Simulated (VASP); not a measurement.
# Pb2Se (a cell with a defect) in VASP: density of states with PBE

Aim: the density of states of Pb2Se (a cell with a defect) with PBE.

All numbers are computed with VASP 6.6.1; they aren't measurements. Logs are shortened: lines on timing, memory, paths and dates and some standing lists are left out, and cuts for length are marked.

### Step 1. The cell of the first run

The cell holds a defect, 3 atoms: a = 4.331 Å, b = 4.477 Å, c = 6.470 Å, α = 89.45°, β = 87.58°, γ = 86.15°.

### Step 2. Density of states, PBE

Input file POSCAR:

```
Pb2Se
1.0
   -2.9559460000      0.0936940000      3.1646230000
    3.0599660000      0.0201000000      3.2686430000
   -0.0735930000      6.4683590000      0.1137940000
Se Pb
1 2
Direct
    0.4989210000      0.5000670000      0.0025180000
    0.0054860000      0.0126670000      0.0087780000
    0.5007230000      0.5044080000      0.5016570000
```

Input file INCAR.step1:

```
SYSTEM = Pb2Se
  PREC = Accurate
  ENCUT = 400
  EDIFF = 1E-6
  ISMEAR = -1
  SIGMA = 0.0212
  LREAL = .FALSE.
  LASPH = .TRUE.
  NELM = 120
  ALGO = Normal
  ISIF = 2
  LWAVE = .FALSE.
  LCHARG = .TRUE.
  GGA = PE
  NBANDS = 24
  GGA_COMPAT = .FALSE.
  NEDOS = 2001
  LORBIT = 11
```

Input file KPOINTS.step1:

```
Automatic mesh
0
Gamma
  4 4 3
  0.5 0 0
```

Input file INCAR.step2:

```
SYSTEM = Pb2Se
  PREC = Accurate
  ENCUT = 400
  EDIFF = 1E-6
  ISMEAR = -5
  SIGMA = 0.0212
  LREAL = .FALSE.
  LASPH = .TRUE.
  NELM = 120
  ALGO = Normal
  ISIF = 2
  LWAVE = .FALSE.
  LCHARG = .FALSE.
  GGA = PE
  LORBIT = 10
  NEDOS = 2001
  ICHARG = 11
  GGA_COMPAT = .FALSE.
```

Input file KPOINTS.step2:

```
regular mesh
0
G
  6 6 5
  0 0 0
```

Potentials or basis: VASP PAW PBE potentials, release 64 (Se, Pb_d).

Launch:

```bash
$ cat potpaw_PBE.64/Se/POTCAR potpaw_PBE.64/Pb_d/POTCAR > POTCAR
$ cp INCAR.step1 INCAR
$ cp KPOINTS.step1 KPOINTS
$ mpirun -np 1 vasp_std > vasp.out
$ cp INCAR.step2 INCAR
$ cp KPOINTS.step2 KPOINTS
$ mpirun -np 1 vasp_std > vasp.out
```

OUTCAR:

```text
SYSTEM = Pb2Se
   PREC = Accurate
   ENCUT = 400
   EDIFF = 1E-6
   ISMEAR = -5
   LREAL = .FALSE.
   LASPH = .TRUE.
   NELM = 120
   ISIF = 2
   GGA = PE
   LORBIT = 10
   ICHARG = 11

 ion  position               nearest neighbor table
   1  0.499  0.500  0.003-   2 2.99   2 3.03   2 3.15   3 3.23   3 3.24   2 3.28
   2  0.005  0.013  0.009-   1 2.99   1 3.03   1 3.15   1 3.28
   3  0.501  0.504  0.502-   1 3.23   1 3.24

  Warning from LATTYP: Got some problem with cell dimensions!
  Tried to take original basis but could not verify dimensions!
  LATTYP: Found a triclinic cell.
 ALAT       =     4.4774795357
 B/A-ratio  =     1.7493706833
 C/A-ratio  =     0.9673799705
 COS(alpha) =     0.0034519158
 COS(beta)  =     0.0670733751
 COS(gamma) =     0.5637423365

  Lattice vectors:

 A1 = (  -3.0599660000,  -0.0201000000,  -3.2686430000)
 A2 = (  -3.1335590000,   6.4482590000,  -3.1548490000)
 A3 = (   2.9559460000,  -0.0936940000,  -3.1646230000)

Analysis of symmetry for initial positions (statically):
=====================================================================
 Subroutine PRICEL returns:
 Original cell was already a primitive cell.

 Routine SETGRP: Setting up the symmetry group for a
 triclinic supercell.

 Subroutine GETGRP returns: Found  1 space group operations
 (whereof  1 operations were pure point group operations)
 out of a pool of  2 trial point group operations.

The static configuration has the point symmetry C_1 .

Analysis of symmetry for dynamics (positions and initial velocities):
=====================================================================
 Subroutine PRICEL returns:
 Original cell was already a primitive cell.

 Routine SETGRP: Setting up the symmetry group for a
 triclinic supercell.

 Subroutine GETGRP returns: Found  1 space group operations
 (whereof  1 operations were pure point group operations)
 out of a pool of  2 trial point group operations.

The dynamic configuration has the point symmetry C_1 .

 Subroutine INISYM returns: Found  1 space group operations
 (whereof  1 operations are pure point group operations),
 and found     1 'primitive' translations

----------------------------------------------------------------------------------------

                                     Primitive cell

  volume of cell :     125.0769

  direct lattice vectors                    reciprocal lattice vectors
    -2.955946000  0.093694000  3.164623000    -0.169019832 -0.004707146  0.158258199
     3.059966000  0.020100000  3.268643000     0.163573475 -0.000827290  0.152811842
    -0.073593000  6.468359000  0.113794000     0.001939954  0.154669470 -0.002767218

  length of vectors
     4.331424021  4.477479536  6.469778447     0.231593433  0.223849112  0.154706386

  position of ions in fractional coordinates (direct lattice)
     0.498921000  0.500067000  0.002518000
     0.005486000  0.012667000  0.008778000
     0.500723000  0.504408000  0.501657000

  ion indices of the primitive-cell ions
   primitive index   ion index
                 1           1
                 2           2
                 3           3

----------------------------------------------------------------------------------------

 KPOINTS: regular mesh

Automatic generation of k-mesh.
 Grid dimensions read from file:
 generate k-points for:    6    6    5

 Generating k-lattice:

  Cartesian coordinates                     Fractional coordinates (reciprocal lattice)
    -0.028169972 -0.000784524  0.026376366     0.166666667 -0.000000000  0.000000000
     0.027262246 -0.000137882  0.025468640    -0.000000000  0.166666667 -0.000000000
     0.000387991  0.030933894 -0.000553444    -0.000000000  0.000000000  0.200000000

  Length of vectors
     0.038598906  0.037308185  0.030941277

  Shift w.r.t. Gamma in fractional coordinates (k-lattice)
     0.000000000  0.000000000  0.000000000

 TETIRR: Found    540 inequivalent tetrahedra from     1080

 Subroutine IBZKPT returns following result:
 ===========================================

 Found     92 irreducible k-points:

 Following reciprocal coordinates:
            Coordinates               Weight
  0.000000  0.000000  0.000000      1.000000
  0.166667  0.000000  0.000000      2.000000
  0.333333 -0.000000  0.000000      2.000000
  0.500000  0.000000 -0.000000      1.000000
  0.000000  0.166667 -0.000000      2.000000
  0.166667  0.166667 -0.000000      2.000000
[... 16 lines left out ...]
  0.333333 -0.000000  0.200000      2.000000
  0.500000  0.000000  0.200000      2.000000
 [... further k-points ...]
   k-points           NKPTS =     92   k-points in BZ     NKDIM =     92   number of bands    NBANDS=     21
   number of dos      NEDOS =   2001   number of ions     NIONS =      3
   total plane-waves  NPLWV =  35280
   dimension x,y,z NGX =    28 NGY =   30 NGZ =   42
   dimension x,y,z NGXF=    56 NGYF=   60 NGZF=   84
   ions per type =               1   2
   NGX,Y,Z   is equivalent  to a cutoff of  10.75, 11.14, 10.79 a.u.
   NGXF,Y,Z  is equivalent  to a cutoff of  21.49, 22.28, 21.58 a.u.
 SYSTEM =  Pb2Se
   PREC   = accura    normal or accurate (medium, high low for compatibility)
   ISTART =      0    job   : 0-new  1-cont  2-samecut
   ICHARG =     11    charge: 1-file 2-atom 10-const
   ISPIN  =      1    spin polarized calculation?
   LNONCOLLINEAR =      F non collinear calculations
   LSORBIT =      F    spin-orbit coupling
   LASPH  =      T    aspherical Exc in radial PAW
   ENCUT  =  400.0 eV  29.40 Ry    5.42 a.u.   7.06  7.30 10.55*2*pi/ulx,y,z
   NELM   =    120;   NELMIN=  2; NELMDL=  0     # of ELM steps
   EDIFF  = 0.1E-05   stopping-criterion for ELM
   LREAL  =      F    real-space projection
   EDIFFG = 0.1E-04   stopping-criterion for IOM
   NSW    =      0    number of steps for IOM
   IBRION =     -1    ionic relax: 0-MD 1-quasi-New 2-CG
   NFREE  =      0    steps in history (QN), initial steepest desc. (CG)
   ISIF   =      2    stress and relaxation
   ISYM   =      2    0-nonsym 1-usesym 2-fastsym
   POTIM  = 0.5000    time-step for ionic-motion
   TEBEG  =    0.0;   TEEND  =   0.0 temperature during run
   PSTRESS=    0.0 pullay stress
   NELECT =      34.0000    total number of electrons
   NUPDOWN=      -1.0000    fix difference up-down
   EMIN   =  10.00;   EMAX   =-10.00  energy-range for DOS
   EFERMI =   0.00;   METHOD = LEGACY
   ISMEAR =    -5;   SIGMA  =   0.02  broadening in eV -4-tet -1-fermi 0-gaus
   EFERMI_NEDOS =   21; number of points for ismear=-14 and -15
   IALGO  =     38    algorithm
   IMIX   =      4    mixing-type and parameters
     AMIX     =   0.40;   BMIX     =  1.00
     AMIX_MAG =   1.60;   BMIX_MAG =  1.00
  volume/ion in A,a.u.               =      41.69       281.35
  Fermi-wavevector in a.u.,A,eV,Ry     =   1.060495  2.004046 15.301801  1.124651
  Thomas-Fermi vector in A             =   2.195878
   LORBIT       =     10    0 simple, 1 ext, 2 COOP (PROOUT), +10 PAW based schemes
   GGA     = PE    functional components
   LHFCALC =     F    Hartree Fock is set to
   AEXX    =    0.0000 exact exchange contribution
   IVDW    =     0    specifies the selected vdW correction
   LEPSILON=     F    determine dielectric tensor
   LRPA    =     F    only Hartree local field effects (RPA)
 non-spin polarized calculation
 Fermi weights with tetrahedron method with Bloechl corrections
  energy-cutoff  :      400.00
  volume of cell :      125.08
 maximum number of plane-waves:      2292

 number of electron      33.9999995 magnetization

 Free energy of the ion-electron system (eV)
  ---------------------------------------------------
  ext. energy  EPLUGINS =         0.00000000
  ---------------------------------------------------
  free energy    TOTEN  =       -10.56240078 eV

  energy without entropy =      -10.56240078  energy(sigma->0) =      -10.56240078

 E-fermi :   3.3274     XC(G=0):  -8.1633

 val. band max:        3.3927410434   @ k =  -0.0000  -0.1667   0.2000
 cond. band min:       3.1909098181   @ k =   0.5000   0.0000  -0.0000
 fundamental gap:     -0.2018312253
 Fermi energy:         3.3273670077

 k-point     1 :       0.0000    0.0000    0.0000
  band No.  band energies     occupation
      1     -14.2962      2.00000
      2     -14.2640      2.00000
      3     -14.2426      2.00000
      4     -14.2316      2.00000
      5     -14.2270      2.00000
      6     -14.1021      2.00000
[... 13 lines left out ...]
     20       6.8383      0.00000
     21       6.9705      0.00000

 k-point     2 :       0.1667    0.0000    0.0000
  band No.  band energies     occupation
      1     -14.2894      2.00000
      2     -14.2651      2.00000
      3     -14.2372      2.00000
      4     -14.2349      2.00000
      5     -14.2276      2.00000
      6     -14.1023      2.00000
[... 13 lines left out ...]
     20       5.7368      0.00000
     21       6.9744      0.00000

 k-point     3 :       0.3333   -0.0000    0.0000
  band No.  band energies     occupation
      1     -14.2789      2.00000
      2     -14.2676      2.00000
      3     -14.2418      2.00000
      4     -14.2288      2.00000
      5     -14.2226      2.00000
      6     -14.1028      2.00000
[... 13 lines left out ...]
     20       5.3735      0.00000
     21       5.5621      0.00000

 k-point     4 :       0.5000    0.0000   -0.0000
  band No.  band energies     occupation
      1     -14.2758      2.00000
      2     -14.2690      2.00000
      3     -14.2435      2.00000
      4     -14.2290      2.00000
      5     -14.2150      2.00000
      6     -14.1032      2.00000
[... 13 lines left out ...]
     20       4.5178      0.00000
     21       5.6812      0.00000

 k-point     5 :       0.0000    0.1667   -0.0000
  band No.  band energies     occupation
      1     -14.2906      2.00000
      2     -14.2647      2.00000
      3     -14.2379      2.00000
      4     -14.2341      2.00000
      5     -14.2274      2.00000
      6     -14.0996      2.00000
[... 13 lines left out ...]
     20       5.8972      0.00000
     21       6.9427      0.00000

 k-point     6 :       0.1667    0.1667   -0.0000
  band No.  band energies     occupation
      1     -14.2843      2.00000
      2     -14.2656      2.00000
      3     -14.2477      2.00000
      4     -14.2321      2.00000
      5     -14.2286      2.00000
      6     -14.0981      2.00000
[... 13 lines left out ...]
     20       4.6128      0.00000
     21       7.0082      0.00000

 k-point     7 :       0.3333    0.1667    0.0000
  band No.  band energies     occupation
      1     -14.2747      2.00000
      2     -14.2682      2.00000
      3     -14.2606      2.00000
      4     -14.2304      2.00000
      5     -14.2189      2.00000
      6     -14.0973      2.00000
[... 13 lines left out ...]
     20       4.6924      0.00000
     21       7.0454      0.00000
[... 291 lines left out ...]
      1     -14.3126      2.00000
      2     -14.2725      2.00000
      3     -14.2562      2.00000
      4     -14.2345      2.00000
      5     -14.1993      2.00000
      6     -14.0846      2.00000
[... 13 lines left out ...]
     20       6.9638      0.00000
     21       7.1592      0.00000

 k-point    21 :       0.0000    0.0000    0.2000
  band No.  band energies     occupation
      1     -14.2955      2.00000
      2     -14.2638      2.00000
      3     -14.2426      2.00000
      4     -14.2313      2.00000
      5     -14.2264      2.00000
      6     -14.1006      2.00000
[... 13 lines left out ...]
     20       5.6522      0.00000
     21       6.8195      0.00000

 k-point    22 :       0.1667   -0.0000    0.2000
  band No.  band energies     occupation
      1     -14.2889      2.00000
      2     -14.2651      2.00000
      3     -14.2372      2.00000
      4     -14.2348      2.00000
      5     -14.2274      2.00000
      6     -14.1005      2.00000
[... 13 lines left out ...]
     20       5.6073      0.00000
     21       6.0336      0.00000

 k-point    23 :       0.3333   -0.0000    0.2000
  band No.  band energies     occupation
      1     -14.2788      2.00000
      2     -14.2678      2.00000
      3     -14.2419      2.00000
      4     -14.2290      2.00000
      5     -14.2227      2.00000
      6     -14.1006      2.00000
[... 13 lines left out ...]
     20       5.3252      0.00000
     21       5.4864      0.00000

 k-point    24 :       0.5000    0.0000    0.2000
  band No.  band energies     occupation
      1     -14.2759      2.00000
      2     -14.2692      2.00000
      3     -14.2438      2.00000
      4     -14.2294      2.00000
      5     -14.2151      2.00000
      6     -14.1007      2.00000
[... 13 lines left out ...]
     20       4.5220      0.00000
     21       5.5590      0.00000

 [... further k-points ...]
[... 5 lines left out ...]
  --------------------------------------------------------------------------------------
  -------------------------------------------------------------------------------------
  Total       -1.0818902     -4.1546695     -3.4632395     -0.0318361     -0.0132127     -1.0269343
  in kB      -13.8585186    -53.2194167    -44.3625144     -0.4078059     -0.1692487    -13.1545591
  external PRESSURE =     -37.1468166 kB  Pullay stress =       0.0000000 kB

 VOLUME and BASIS-vectors are now :
 -----------------------------------------------------------------------------
  energy-cutoff  :      400.00
  volume of cell :      125.08
      direct lattice vectors                 reciprocal lattice vectors
    -2.955946000  0.093694000  3.164623000    -0.169019832 -0.004707146  0.158258199
     3.059966000  0.020100000  3.268643000     0.163573475 -0.000827290  0.152811842
    -0.073593000  6.468359000  0.113794000     0.001939954  0.154669470 -0.002767218

 POSITION                                       TOTAL-FORCE (eV/Angst)
 -----------------------------------------------------------------------------------
      0.05522      0.07308      3.21372         0.005042     -0.013297     -0.046027
      0.02190      0.05755      0.05976         0.002105      0.090291      0.063391
      0.02644      3.30195      3.29041        -0.007147     -0.076994     -0.017364
 -----------------------------------------------------------------------------------
    total drift:                               -0.001819      0.000023     -0.000496

  FREE ENERGIE OF THE ION-ELECTRON SYSTEM (eV)
  ---------------------------------------------------
  free  energy   TOTEN  =       -10.5624007792 eV

  energy  without entropy=      -10.5624007792  energy(sigma->0) =      -10.56240078

 total charge

# of ion       s       p       d       tot
------------------------------------------
    1        1.469   2.308   0.016   3.793
    2        1.462   0.511   9.827  11.801
    3        1.434   0.545   9.808  11.787
--------------------------------------------------
tot          4.365   3.365  19.651  27.381
```

Wall time 1.8 min (1 thread of Intel Xeon 6975P-C, shared host); peak memory 0.28 GiB.

Results:

```
Valence electrons inside the program's atomic spheres : Se 3.79; Pb 11.80, 11.79
```

Caveat: the k points lie up to 0.36 Å⁻¹ apart; spin-orbit coupling is left out, which moves the levels of the heavy elements; tetrahedron occupations give inexact forces and stress in metals.
